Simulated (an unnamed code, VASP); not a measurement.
## La2Pb in VASP and in the unnamed code

```
La Pb
1.0
     3.81320    0.00000    0.00000
    -1.90660    3.30233    0.00000
     0.00000    0.00000    8.40397
La Pb
2 1
Cartesian
  0.0000 2.2016 1.5016
  1.9066 1.1008 6.9024
  0.0000 0.0000 4.2020
```

Alike in both runs: functional PBE; k mesh 12 × 12 × 8; occupations gaussian, width 0.1 eV; no spin polarisation.

The unnamed code relaxed the structure, and its values are those at the end. VASP's run is a single point on that final structure, the one shown.

|  | VASP | unnamed code |
| --- | --- | --- |
| version | VASP 6.6.1 | unnamed code |
| potentials or method | VASP PAW PBE potentials, release 64 (La, Pb_d) | scalar-relativistic, plane waves, PAW |
| plane-wave cutoff (eV) | 520 | 420 |
| valence electrons in the cell | 36 | 36 |

```tsv
	VASP	unnamed code	unnamed code less VASP
gap on the k mesh at the Fermi level (eV)	none	none	-
pressure (GPa)	0.0	0.0	0.00
```

A gap of «none» marks a metal or a gap that the smearing closes. With one functional, cell and mesh, what is left measures potentials, basis and numerics.

Neither program's run includes spin-orbit coupling.

How long it took:

|  | VASP | unnamed code |
| --- | --- | --- |
| wall time | not given | 18 min |
| run on | 1 core | 1 thread |
| processor | AMD EPYC 9R45 (Zen 5) | Arm Neoverse N1 |
| launch command | `mpirun -np 1 vasp_std > vasp.out` | `dft run input.yaml --threads 1 --pin off --max-ram 2560MiB --backend cpu --events-out ev --progress --plain --runs-dir out` |

Each run was timed once on a shared host, so it is rough. The unnamed code's time covers its whole relaxation, of 18 steps. The unnamed code was a development build.
